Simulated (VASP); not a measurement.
# LiSi2Ag2 (I4/mmm) in VASP: relaxation of cell and atoms with PBE

Aim: the relaxation of cell and atoms of LiSi2Ag2 with PBE.

All numbers are computed with VASP 6.6.1; they aren't measurements. Logs are shortened: lines on timing, memory, paths and dates and some standing lists are left out, and cuts for length are marked.

### Step 1. The cell of the first run

It takes space group I4/mmm (No. 139, tetragonal). Conventional cell: a = 4.057 Å, b = 4.057 Å, c = 9.708 Å, α = 90.00°, β = 90.00°, γ = 90.00°. Within 2.9 Å of Si (site symmetry 4mm) lie 1 Si at 2.16 Å and 4 Ag at 2.44 Å. Within 3.2 Å of Ag (site symmetry -4m2) lie 4 Si at 2.44 Å and 4 Ag at 2.87 Å and 4 Li at 3.16 Å. Li (site symmetry 4/mmm) has 10 Si at 3.06 to 3.78 Å and 8 Ag at 3.16 Å and 4 Li at 4.06 Å within 4.1 Å.

### Step 2. Relaxation of cell and atoms, PBE

Input file INCAR:

```
PREC = Accurate ; ENCUT = 600
EDIFF = 1E-6 ; ISMEAR = -1
SIGMA = 0.0651 ; LREAL = F
LASPH = T ; NELM = 80
ALGO = Normal ; ISIF = 3
LWAVE = F ; LCHARG = F
GGA = PE ; IBRION = 2
NSW = 60 ; EDIFFG = -0.01
```

Input file KPOINTS:

```
Automatic mesh
0
Gamma
  5 5 5
```

Input file POSCAR:

```
LiSi2Ag2
1.0
    0.0000000000      4.0572880000      0.0000000000
    4.0572880000      0.0000000000      0.0000000000
    2.0286440000      2.0286440000     -4.8539250000
Si Ag Li
2 2 1
Direct
    0.3890000000      0.3890000000      0.2220000000
    0.6110000000      0.6110000000      0.7780000000
    0.7500000000      0.2500000000      0.5000000000
    0.2500000000      0.7500000000      0.5000000000
    0.0000000000      0.0000000000      0.0000000000
```

Potentials or basis: VASP PAW PBE potentials, release 64 (Si, Ag, Li_sv).

The run is started by

```sh
> cat potpaw_PBE.64/Si/POTCAR potpaw_PBE.64/Ag/POTCAR potpaw_PBE.64/Li_sv/POTCAR > POTCAR
> mpirun -np 1 vasp_std > vasp.out
```

OUTCAR:

```text
PREC = Accurate
   ENCUT = 600
   EDIFF = 1E-6
   ISMEAR = -1
   LREAL = F
   LASPH = T
   NELM = 80
   ISIF = 3
   GGA = PE
   IBRION = 2
   NSW = 60
   EDIFFG = -0.01

 ion  position               nearest neighbor table
   1  0.389  0.389  0.222-   2 2.16   3 2.44   4 2.44   4 2.44   3 2.44
   2  0.611  0.611  0.778-   1 2.16   3 2.44   4 2.44   3 2.44   4 2.44
   3  0.750  0.250  0.500-   1 2.44   2 2.44   1 2.44   2 2.44   4 2.87   4 2.87   4 2.87   4 2.87

   4  0.250  0.750  0.500-   1 2.44   2 2.44   1 2.44   2 2.44   3 2.87   3 2.87   3 2.87   3 2.87

   5  0.000  0.000  0.000-

  LATTYP: Found a body centered tetragonal cell.
 ALAT       =     4.0572880000
 C/A-ratio  =     2.3926943318

  Lattice vectors:

 A1 = (  -2.0286440000,   2.0286440000,   4.8539250000)
 A2 = (   2.0286440000,  -2.0286440000,   4.8539250000)
 A3 = (   2.0286440000,   2.0286440000,  -4.8539250000)

Analysis of symmetry for initial positions (statically):
=====================================================================
 Subroutine PRICEL returns:
 Original cell was already a primitive cell.

 Routine SETGRP: Setting up the symmetry group for a
 body centered tetragonal supercell.

 Subroutine GETGRP returns: Found 16 space group operations
 (whereof 16 operations were pure point group operations)
 out of a pool of 16 trial point group operations.

The static configuration has the point symmetry D_4h.

Analysis of symmetry for dynamics (positions and initial velocities):
=====================================================================
 Subroutine PRICEL returns:
 Original cell was already a primitive cell.

 Routine SETGRP: Setting up the symmetry group for a
 body centered tetragonal supercell.

 Subroutine GETGRP returns: Found 16 space group operations
 (whereof 16 operations were pure point group operations)
 out of a pool of 16 trial point group operations.

The dynamic configuration has the point symmetry D_4h.

 Subroutine INISYM returns: Found 16 space group operations
 (whereof 16 operations are pure point group operations),
 and found     1 'primitive' translations

----------------------------------------------------------------------------------------

                                     Primitive cell

  volume of cell :      79.9033

  direct lattice vectors                    reciprocal lattice vectors
     0.000000000  4.057288000  0.000000000     0.000000000  0.246470056  0.103009420
     4.057288000  0.000000000  0.000000000     0.246470056  0.000000000  0.103009420
     2.028644000  2.028644000 -4.853925000     0.000000000  0.000000000 -0.206018840

  length of vectors
     4.057288000  4.057288000  5.638384597     0.267129985  0.267129985  0.206018840

  position of ions in fractional coordinates (direct lattice)
     0.389000000  0.389000000  0.222000000
     0.611000000  0.611000000  0.778000000
     0.750000000  0.250000000  0.500000000
     0.250000000  0.750000000  0.500000000
     0.000000000  0.000000000  0.000000000

  ion indices of the primitive-cell ions
   primitive index   ion index
                 1           1
                 2           2
                 3           3
                 4           4
                 5           5

----------------------------------------------------------------------------------------

 KPOINTS: Automatic mesh

Automatic generation of k-mesh.
 Grid dimensions read from file:
 generate k-points for:    5    5    5

 Generating k-lattice:

  Cartesian coordinates                     Fractional coordinates (reciprocal lattice)
     0.000000000  0.049294011  0.020601884     0.200000000  0.000000000 -0.000000000
     0.049294011  0.000000000  0.020601884     0.000000000  0.200000000 -0.000000000
     0.000000000  0.000000000 -0.041203768     0.000000000  0.000000000  0.200000000

  Length of vectors
     0.053425997  0.053425997  0.041203768

  Shift w.r.t. Gamma in fractional coordinates (k-lattice)
     0.000000000  0.000000000  0.000000000

 Subroutine IBZKPT returns following result:
 ===========================================

 Found     18 irreducible k-points:

 Following reciprocal coordinates:
            Coordinates               Weight
  0.000000  0.000000  0.000000      1.000000
  0.200000  0.000000  0.000000      8.000000
  0.400000  0.000000 -0.000000      8.000000
  0.200000  0.200000  0.000000      8.000000
  0.400000  0.200000  0.000000     16.000000
 -0.400000  0.200000  0.000000     16.000000
[... 10 lines left out ...]
  0.000000  0.000000  0.400000      2.000000
 -0.200000  0.000000  0.400000      4.000000
   k-points           NKPTS =     18   k-points in BZ     NKDIM =     18   number of bands    NBANDS=     20
   number of dos      NEDOS =    301   number of ions     NIONS =      5
   total plane-waves  NPLWV =  49152
   dimension x,y,z NGX =    32 NGY =   32 NGZ =   48
   dimension x,y,z NGXF=    64 NGYF=   64 NGZF=   96
   ions per type =               2   2   1
   NGX,Y,Z   is equivalent  to a cutoff of  13.11, 13.11, 14.15 a.u.
   NGXF,Y,Z  is equivalent  to a cutoff of  26.22, 26.22, 28.31 a.u.
 SYSTEM =  unknown system
   PREC   = accura    normal or accurate (medium, high low for compatibility)
   ISTART =      0    job   : 0-new  1-cont  2-samecut
   ICHARG =      2    charge: 1-file 2-atom 10-const
   ISPIN  =      1    spin polarized calculation?
   LNONCOLLINEAR =      F non collinear calculations
   LSORBIT =      F    spin-orbit coupling
   LASPH  =      T    aspherical Exc in radial PAW
   ENCUT  =  600.0 eV  44.10 Ry    6.64 a.u.   8.10  8.10 11.26*2*pi/ulx,y,z
   NELM   =     80;   NELMIN=  2; NELMDL= -5     # of ELM steps
   EDIFF  = 0.1E-05   stopping-criterion for ELM
   LREAL  =      F    real-space projection
   EDIFFG = -.1E-01   stopping-criterion for IOM
   NSW    =     60    number of steps for IOM
   IBRION =      2    ionic relax: 0-MD 1-quasi-New 2-CG
   NFREE  =      1    steps in history (QN), initial steepest desc. (CG)
   ISIF   =      3    stress and relaxation
   ISYM   =      2    0-nonsym 1-usesym 2-fastsym
   POTIM  = 0.5000    time-step for ionic-motion
   TEBEG  =    0.0;   TEEND  =   0.0 temperature during run
   PSTRESS=    0.0 pullay stress
   NELECT =      33.0000    total number of electrons
   NUPDOWN=      -1.0000    fix difference up-down
   EMIN   =  10.00;   EMAX   =-10.00  energy-range for DOS
   EFERMI =   0.00;   METHOD = LEGACY
   ISMEAR =    -1;   SIGMA  =   0.07  broadening in eV -4-tet -1-fermi 0-gaus
   EFERMI_NEDOS =   21; number of points for ismear=-14 and -15
   IALGO  =     38    algorithm
   IMIX   =      4    mixing-type and parameters
     AMIX     =   0.40;   BMIX     =  1.00
     AMIX_MAG =   1.60;   BMIX_MAG =  1.00
  volume/ion in A,a.u.               =      15.98       107.84
  Fermi-wavevector in a.u.,A,eV,Ry     =   1.219152  2.303863 20.222773  1.486332
  Thomas-Fermi vector in A             =   2.354414
   LORBIT       =      0    0 simple, 1 ext, 2 COOP (PROOUT), +10 PAW based schemes
   GGA     = PE    functional components
   LHFCALC =     F    Hartree Fock is set to
   AEXX    =    0.0000 exact exchange contribution
   IVDW    =     0    specifies the selected vdW correction
   LEPSILON=     F    determine dielectric tensor
   LRPA    =     F    only Hartree local field effects (RPA)
 conjugate gradient relaxation of ions
 non-spin polarized calculation
  energy-cutoff  :      600.00
  volume of cell :       79.90
 maximum number of plane-waves:      2688
   NGX = 17   NGY = 17   NGZ = 23

--------------------------------------- Ionic step        1  -------------------------------------------

 number of electron      33.0000014 magnetization

 Free energy of the ion-electron system (eV)
  ---------------------------------------------------
  ext. energy  EPLUGINS =         0.00000000
  ---------------------------------------------------
  free energy    TOTEN  =       -17.27300521 eV

  energy without entropy =      -17.23930256  energy(sigma->0) =      -17.25615388

------------------------ aborting loop because EDIFF is reached ----------------------------------------

  FORCE on cell =-STRESS in cart. coord.  units (eV):
  Direction    XX          YY          ZZ          XY          YZ          ZX
  --------------------------------------------------------------------------------------
  -------------------------------------------------------------------------------------
  Total        7.8038414      7.8038414      8.8934400      0.0000000     -0.0000000      0.0000000
  in kB      156.4783590    156.4783590    178.3263942      0.0000000     -0.0000000      0.0000000
  external PRESSURE =     163.7610374 kB  Pullay stress =       0.0000000 kB
[... 98 lines left out ...]
  FREE ENERGIE OF THE ION-ELECTRON SYSTEM (eV)
  ---------------------------------------------------
  free  energy   TOTEN  =       -17.8801804758 eV

  energy  without entropy=      -17.8552351256  energy(sigma->0) =      -17.86770780

 E-fermi :   5.8893     XC(G=0):  -9.9933

 val. band max:        5.7957765914   @ k =  -0.2000   0.2000   0.0000
 cond. band min:       6.0337217137   @ k =   0.4000   0.0000  -0.0000
 fundamental gap:      0.2379451223
 Fermi energy:         5.8892532724

 k-point     1 :       0.0000    0.0000    0.0000
  band No.  band energies     occupation
      1     -41.0974      2.00000
      2      -4.3441      2.00000
      3      -1.8719      2.00000
      4      -0.5071      2.00000
      5      -0.2383      2.00000
      6      -0.0891      2.00000
[... 12 lines left out ...]
     19       8.6491      0.00000
[... 375 lines left out ...]
      4      -0.3530      2.00000
      5      -0.1268      2.00000
      6       0.0734      2.00000
[... 12 lines left out ...]
     19       9.3813      0.00000
     20       9.6281      0.00000

[... ionic steps 4 to 9 ...]

--------------------------------------- Ionic step       10  -------------------------------------------

 number of electron      33.0000001 magnetization

------------------------ aborting loop because EDIFF is reached ----------------------------------------

  FORCE on cell =-STRESS in cart. coord.  units (eV):
  Direction    XX          YY          ZZ          XY          YZ          ZX
  --------------------------------------------------------------------------------------
  -------------------------------------------------------------------------------------
  Total        0.0231271      0.0231271     -0.0017228      0.0000000     -0.0000000      0.0000000
  in kB        0.3963818      0.3963818     -0.0295268      0.0000000     -0.0000000      0.0000000
  external PRESSURE =       0.2544123 kB  Pullay stress =       0.0000000 kB
[... 63 lines left out ...]
  energy  without entropy=      -17.8551918637  energy(sigma->0) =      -17.86781085

--------------------------------------- Ionic step       12  -------------------------------------------

 number of electron      33.0000000 magnetization

 Free energy of the ion-electron system (eV)
  ---------------------------------------------------
  ext. energy  EPLUGINS =         0.00000000
  ---------------------------------------------------
  free energy    TOTEN  =       -17.88044835 eV

  energy without entropy =      -17.85523258  energy(sigma->0) =      -17.86784047

 E-fermi :   5.9167     XC(G=0): -10.0081

 val. band max:        5.8306579713   @ k =   0.2000   0.0000   0.0000
 cond. band min:       6.0761264972   @ k =   0.4000   0.0000  -0.0000
 fundamental gap:      0.2454685259
 Fermi energy:         5.9166959978

 k-point     1 :       0.0000    0.0000    0.0000
  band No.  band energies     occupation
      1     -41.0545      2.00000
      2      -4.3287      2.00000
      3      -1.8525      2.00000
      4      -0.5006      2.00000
      5      -0.2294      2.00000
      6      -0.0709      2.00000
[... 12 lines left out ...]
     19       8.6886      0.00000
[... 422 lines left out ...]
  FREE ENERGIE OF THE ION-ELECTRON SYSTEM (eV)
  ---------------------------------------------------
  free  energy   TOTEN  =       -17.8804483500 eV

  energy  without entropy=      -17.8552325820  energy(sigma->0) =      -17.86784047

 reached required accuracy - stopping structural energy minimisation
```

Wall time 2.9 min (1 thread of Intel Xeon 8481C, shared host); peak memory 0.24 GiB.

Results:

| Property | Result |
| --- | --- |
| Free energy | -17.8804 eV |
| Relaxed volume | 18.70 Å³/atom |
| Relaxed cell | a = 4.256 Å, b = 4.256 Å, c = 5.975 Å, α = 69.13°, β = 69.13°, γ = 90.00° |
| Space group after relaxing (to 0.1 Å) | I4/mmm (No. 139) |
| Energy gained by relaxing | 121.5 meV/atom |
| Ionic steps | 12 |
| Pressure after relaxing | 0.0 GPa |
| Band gap on the k mesh | zero (an odd number of electrons rules out a gap without spin polarisation) |

Forces on the atoms (eV/Å):
```
Si   0.000  0.000  0.002
Si   0.000  0.000 -0.002
Ag   0.000  0.000  0.000
Ag   0.000  0.000  0.000
Li   0.000  0.000  0.000
```

Step by step:
```tsv
step	energy change (eV)	largest force (eV/Å)	pressure (GPa)	volume (Å³)
1	0.0000	0.3613	16.38	79.90
2	-0.5137	0.0050	-4.15	100.32
3	-0.6072	0.0246	0.10	93.49
4	-0.6071	0.0225	-0.14	93.78
5	-0.6072	0.0028	0.03	93.56
6	-0.6072	0.0044	0.01	93.58
7	-0.6073	0.0072	0.01	93.56
8	-0.6074	0.0179	0.02	93.52
9	-0.6074	0.0369	0.03	93.44
10	-0.6074	0.0274	0.03	93.48
11	-0.6074	0.0178	0.01	93.48
12	-0.6074	0.0024	0.00	93.49
```

Final structure:
```
CELL_PARAMETERS angstrom
0.00000 4.25610 0.00000
4.25610 0.00000 0.00000
2.12805 2.12805 -5.16118
ATOMIC_POSITIONS crystal
Si 0.39081 0.39081 0.21838
Si 0.60919 0.60919 0.78162
Ag 0.75000 0.25000 0.50000
Ag 0.25000 0.75000 0.50000
Li 0.00000 0.00000 0.00000
```

Caveat: the cutoff is under 1.25 times the usual one of these potentials, so pressure, stress and relaxed cells hold a basis-set (Pulay) error; the volume moved by over 15 % at a fixed basis, so the end points are rough.

The gap in the log of VASP goes by the Fermi energy; the results here count the filled bands.